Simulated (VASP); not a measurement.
# Ba (I4_1/amd) in VASP: single point with PBE

Aim: the single point of Ba with PBE.

Program: VASP 6.6.1. These are calculated values, not measurements. Logs are shortened: lines on timing, memory, paths and dates and some standing lists are left out, and cuts for length are marked.

## (1) The cell of the first run

The structure is tetragonal, space group I4_1/amd (No. 141). The conventional cell has a = 7.639 Å, b = 7.639 Å, c = 4.131 Å, α = 90.00°, β = 90.00°, γ = 90.00°. Ba (site symmetry -4m2) has 10 Ba at 3.96 to 4.92 Å within 5.2 Å.

## (2) Single point, PBE

Input file INCAR:

```
SYSTEM = Ba
ALGO = Fast
EDIFF = 1E-6
ENCUT = 520
GGA = PE
ISIF = 2
ISMEAR = 0
LASPH = .True.
LCHARG = .False.
LREAL = .False.
LWAVE = .False.
NBANDS = 17
NELM = 60
PREC = Accurate
SIGMA = 0.1
```

Input file KPOINTS:

```
k-points
0
Gamma
  16 16 16
  0 0 0
```

Input file POSCAR:

```
Ba
1.0
   -3.8195607688      3.8195607688      2.0656249651
    3.8195607688     -3.8195607688      2.0656249651
    3.8195607688      3.8195607688     -2.0656249651
Ba
2
Direct
    0.0000000000      0.0000000000      0.0000000000
    0.7500000000      0.2500000000      0.5000000000
```

Potentials or basis: VASP PAW PBE potentials, release 64 (Ba_sv).

The run is started by

```console
cat potpaw_PBE.64/Ba_sv/POTCAR > POTCAR
mpirun -np 1 vasp_std > vasp.out
```

OUTCAR:

```text
SYSTEM = Ba
   EDIFF = 1E-6
   ENCUT = 520
   GGA = PE
   ISIF = 2
   ISMEAR = 0
   LASPH = .True.
   LREAL = .False.
   NELM = 60
   PREC = Accurate

 ion  position               nearest neighbor table
   1  0.000  0.000  0.000-   2 3.96   2 3.96   2 3.96   2 3.96
   2  0.750  0.250  0.500-   1 3.96   1 3.96   1 3.96   1 3.96

  LATTYP: Found a body centered tetragonal cell.
 ALAT       =     7.6391215376
 C/A-ratio  =     0.5408017021

  Lattice vectors:

 A1 = (  -3.8195607688,   3.8195607688,   2.0656249651)
 A2 = (   3.8195607688,  -3.8195607688,   2.0656249651)
 A3 = (   3.8195607688,   3.8195607688,  -2.0656249651)

Analysis of symmetry for initial positions (statically):
=====================================================================
 Subroutine PRICEL returns:
 Original cell was already a primitive cell.

 Routine SETGRP: Setting up the symmetry group for a
 body centered tetragonal supercell.

 Subroutine GETGRP returns: Found 16 space group operations
 (whereof  8 operations were pure point group operations)
 out of a pool of 16 trial point group operations.

The static configuration has the point symmetry D_2d.
 The point group associated with its full space group is D_4h.

Analysis of symmetry for dynamics (positions and initial velocities):
=====================================================================
 Subroutine PRICEL returns:
 Original cell was already a primitive cell.

 Routine SETGRP: Setting up the symmetry group for a
 body centered tetragonal supercell.

 Subroutine GETGRP returns: Found 16 space group operations
 (whereof  8 operations were pure point group operations)
 out of a pool of 16 trial point group operations.

The dynamic configuration has the point symmetry D_2d.
 The point group associated with its full space group is D_4h.

 Subroutine INISYM returns: Found 16 space group operations
 (whereof  8 operations are pure point group operations),
 and found     1 'primitive' translations

----------------------------------------------------------------------------------------

                                     Primitive cell

  volume of cell :     120.5420

  direct lattice vectors                    reciprocal lattice vectors
    -3.819560769  3.819560769  2.065624965     0.000000000  0.130905104  0.242057493
     3.819560769 -3.819560769  2.065624965     0.130905104  0.000000000  0.242057493
     3.819560769  3.819560769 -2.065624965     0.130905104  0.130905104  0.000000000

  length of vectors
     5.783156182  5.783156182  5.783156182     0.275187166  0.275187166  0.185127774

  position of ions in fractional coordinates (direct lattice)
     0.000000000  0.000000000  0.000000000
     0.750000000  0.250000000  0.500000000

  ion indices of the primitive-cell ions
   primitive index   ion index
                 1           1
                 2           2

----------------------------------------------------------------------------------------

 KPOINTS: k-points

Automatic generation of k-mesh.
 Grid dimensions read from file:
 generate k-points for:   16   16   16

 Generating k-lattice:

  Cartesian coordinates                     Fractional coordinates (reciprocal lattice)
     0.000000000  0.008181569  0.015128593     0.062500000  0.000000000  0.000000000
     0.008181569  0.000000000  0.015128593     0.000000000  0.062500000  0.000000000
     0.008181569  0.008181569  0.000000000     0.000000000  0.000000000  0.062500000

  Length of vectors
     0.017199198  0.017199198  0.011570486

  Shift w.r.t. Gamma in fractional coordinates (k-lattice)
     0.000000000  0.000000000  0.000000000

 Subroutine IBZKPT returns following result:
 ===========================================

 Found    349 irreducible k-points:

 Following reciprocal coordinates:
            Coordinates               Weight
  0.000000  0.000000  0.000000      1.000000
  0.062500 -0.000000  0.000000      8.000000
  0.125000 -0.000000  0.000000      8.000000
  0.187500 -0.000000  0.000000      8.000000
  0.250000 -0.000000  0.000000      8.000000
  0.312500 -0.000000  0.000000      8.000000
[... 16 lines left out ...]
 -0.125000  0.062500 -0.000000     16.000000
 -0.062500  0.062500  0.000000      4.000000
 [... further k-points ...]
   k-points           NKPTS =    349   k-points in BZ     NKDIM =    349   number of bands    NBANDS=     17
   number of dos      NEDOS =    301   number of ions     NIONS =      2
   total plane-waves  NPLWV = 110592
   dimension x,y,z NGX =    48 NGY =   48 NGZ =   48
   dimension x,y,z NGXF=    96 NGYF=   96 NGZF=   96
   ions per type =               2
   NGX,Y,Z   is equivalent  to a cutoff of  13.80, 13.80, 13.80 a.u.
   NGXF,Y,Z  is equivalent  to a cutoff of  27.60, 27.60, 27.60 a.u.
 SYSTEM =  Ba
   PREC   = accura    normal or accurate (medium, high low for compatibility)
   ISTART =      0    job   : 0-new  1-cont  2-samecut
   ICHARG =      2    charge: 1-file 2-atom 10-const
   ISPIN  =      1    spin polarized calculation?
   LNONCOLLINEAR =      F non collinear calculations
   LSORBIT =      F    spin-orbit coupling
   LASPH  =      T    aspherical Exc in radial PAW
   ENCUT  =  520.0 eV  38.22 Ry    6.18 a.u.  10.75 10.75 10.75*2*pi/ulx,y,z
   NELM   =     60;   NELMIN=  2; NELMDL= -5     # of ELM steps
   EDIFF  = 0.1E-05   stopping-criterion for ELM
   LREAL  =      F    real-space projection
   EDIFFG = 0.1E-04   stopping-criterion for IOM
   NSW    =      0    number of steps for IOM
   IBRION =     -1    ionic relax: 0-MD 1-quasi-New 2-CG
   NFREE  =      0    steps in history (QN), initial steepest desc. (CG)
   ISIF   =      2    stress and relaxation
   ISYM   =      2    0-nonsym 1-usesym 2-fastsym
   POTIM  = 0.5000    time-step for ionic-motion
   TEBEG  =    0.0;   TEEND  =   0.0 temperature during run
   PSTRESS=    0.0 pullay stress
   NELECT =      20.0000    total number of electrons
   NUPDOWN=      -1.0000    fix difference up-down
   EMIN   =  10.00;   EMAX   =-10.00  energy-range for DOS
   EFERMI =   0.00;   METHOD = LEGACY
   ISMEAR =     0;   SIGMA  =   0.10  broadening in eV -4-tet -1-fermi 0-gaus
   EFERMI_NEDOS =   21; number of points for ismear=-14 and -15
   IALGO  =     68    algorithm
   IMIX   =      4    mixing-type and parameters
     AMIX     =   0.40;   BMIX     =  1.00
     AMIX_MAG =   1.60;   BMIX_MAG =  1.00
  volume/ion in A,a.u.               =      60.27       406.73
  Fermi-wavevector in a.u.,A,eV,Ry     =   0.899578  1.699956 11.010381  0.809240
  Thomas-Fermi vector in A             =   2.022429
   LORBIT       =      0    0 simple, 1 ext, 2 COOP (PROOUT), +10 PAW based schemes
   GGA     = PE    functional components
   LHFCALC =     F    Hartree Fock is set to
   AEXX    =    0.0000 exact exchange contribution
   IVDW    =     0    specifies the selected vdW correction
   LEPSILON=     F    determine dielectric tensor
   LRPA    =     F    only Hartree local field effects (RPA)
 non-spin polarized calculation
 RMM-DIIS sequential band-by-band and
 Gauss-broadening in eV      SIGMA  =   0.10
  energy-cutoff  :      520.00
  volume of cell :      120.54
 maximum number of plane-waves:      3282
 NGX is ok and might be reduce to    48

 number of electron      20.0000001 magnetization

 Free energy of the ion-electron system (eV)
  ---------------------------------------------------
  ext. energy  EPLUGINS =         0.00000000
  ---------------------------------------------------
  free energy    TOTEN  =        -3.46650498 eV

  energy without entropy =       -3.46011980  energy(sigma->0) =       -3.46331239

 E-fermi :   1.7237     XC(G=0):  -7.5405

 val. band max:        1.7187140506   @ k =  -0.3125  -0.3750   0.3125
 cond. band min:       1.7345601491   @ k =  -0.1250  -0.3125   0.1250
 fundamental gap:      0.0158460985
 Fermi energy:         1.7236907624

 k-point     1 :       0.0000    0.0000    0.0000
  band No.  band energies     occupation
      1     -27.2565      2.00000
      2     -27.1360      2.00000
      3     -12.6808      2.00000
      4     -12.6808      2.00000
      5     -12.1477      2.00000
      6     -12.1400      2.00000
[... 9 lines left out ...]
     16       4.8887      0.00000
     17       4.8895      0.00000

 k-point     2 :       0.0625   -0.0000    0.0000
  band No.  band energies     occupation
      1     -27.2542      2.00000
      2     -27.1357      2.00000
      3     -12.6790      2.00000
      4     -12.6725      2.00000
      5     -12.1691      2.00000
      6     -12.1608      2.00000
[... 9 lines left out ...]
     16       5.2775      0.00000
     17       5.3088      0.00000

 k-point     3 :       0.1250   -0.0000    0.0000
  band No.  band energies     occupation
      1     -27.2475      2.00000
      2     -27.1349      2.00000
      3     -12.6738      2.00000
      4     -12.6491      2.00000
      5     -12.2277      2.00000
      6     -12.2165      2.00000
[... 9 lines left out ...]
     16       4.9975      0.00000
     17       5.1798      0.00000

 k-point     4 :       0.1875   -0.0000    0.0000
  band No.  band energies     occupation
      1     -27.2374      2.00000
      2     -27.1338      2.00000
      3     -12.6660      2.00000
      4     -12.6158      2.00000
      5     -12.3151      2.00000
      6     -12.2909      2.00000
[... 9 lines left out ...]
     16       4.5335      0.00000
     17       4.8826      0.00000
[... 343 lines left out ...]
      1     -27.2443      2.00000
      2     -27.1381      2.00000
      3     -12.6734      2.00000
      4     -12.6250      2.00000
      5     -12.2443      2.00000
      6     -12.2144      2.00000
[... 9 lines left out ...]
     16       4.7846      0.00000
     17       5.1077      0.00000

 k-point    23 :      -0.1250    0.0625   -0.0000
  band No.  band energies     occupation
      1     -27.2519      2.00000
      2     -27.1380      2.00000
      3     -12.6767      2.00000
      4     -12.6575      2.00000
      5     -12.1835      2.00000
      6     -12.1600      2.00000
[... 9 lines left out ...]
     16       5.1996      0.00000
     17       5.3012      0.00000

 k-point    24 :      -0.0625    0.0625    0.0000
  band No.  band energies     occupation
      1     -27.2553      2.00000
      2     -27.1372      2.00000
      3     -12.6765      2.00000
      4     -12.6763      2.00000
      5     -12.1562      2.00000
      6     -12.1394      2.00000
[... 9 lines left out ...]
     16       4.9155      0.00000
     17       4.9240      0.00000

 [... further k-points ...]

------------------------ aborting loop because EDIFF is reached ----------------------------------------

  FORCE on cell =-STRESS in cart. coord.  units (eV):
  Direction    XX          YY          ZZ          XY          YZ          ZX
  --------------------------------------------------------------------------------------
  -------------------------------------------------------------------------------------
  Total        0.0772569      0.0772569      0.0633928      0.0000000     -0.0000000      0.0000000
  in kB        1.0268565      1.0268565      0.8425819      0.0000000     -0.0000000      0.0000000
  external PRESSURE =       0.9654316 kB  Pullay stress =       0.0000000 kB

 VOLUME and BASIS-vectors are now :
 -----------------------------------------------------------------------------
  energy-cutoff  :      520.00
  volume of cell :      120.54
      direct lattice vectors                 reciprocal lattice vectors
    -3.819560769  3.819560769  2.065624965     0.000000000  0.130905104  0.242057493
     3.819560769 -3.819560769  2.065624965     0.130905104  0.000000000  0.242057493
     3.819560769  3.819560769 -2.065624965     0.130905104  0.130905104  0.000000000

 POSITION                                       TOTAL-FORCE (eV/Angst)
 -----------------------------------------------------------------------------------
      0.00000      0.00000      0.00000         0.000000      0.000000      0.000000
      0.00000      3.81956      1.03281        -0.000000     -0.000000     -0.000000
 -----------------------------------------------------------------------------------
    total drift:                                0.000000     -0.000000      0.000000

  FREE ENERGIE OF THE ION-ELECTRON SYSTEM (eV)
  ---------------------------------------------------
  free  energy   TOTEN  =        -3.4665049830 eV

  energy  without entropy=       -3.4601198002  energy(sigma->0) =       -3.46331239
```

Wall time 11 min (1 thread of Intel Xeon Platinum 8488C (Sapphire Rapids), shared host); peak memory 0.77 GiB.

Results:

| Item | Value |
| --- | --- |
| Free energy | -3.4665 eV |
| Pressure | 0.1 GPa |
| Band gap on the k mesh | zero (bands 10 and 11 overlap by 0.39 eV) |

Levels at points of the mesh, in eV from the Fermi level:
| k point | band 8 | band 9 | band 10 | band 11 | band 12 | band 13 |
| --- | --- | --- | --- | --- | --- | --- |
| (0.00, 0.00, 0.00) | -13.82 | -2.62 | -0.83 | 0.38 | 0.48 | 1.09 |
| (0.50, 0.00, 0.00) | -13.79 | -0.63 | -0.45 | 0.29 | 0.96 | 1.41 |
| (0.50, 0.50, 0.00) | -13.83 | -1.04 | -1.04 | 0.65 | 0.65 | 1.56 |
| (0.50, 0.50, 0.50) | -13.75 | -0.76 | -0.76 | 0.94 | 0.94 | 1.14 |

Caveat: spin-orbit coupling is left out, which moves the levels of the heavy elements.
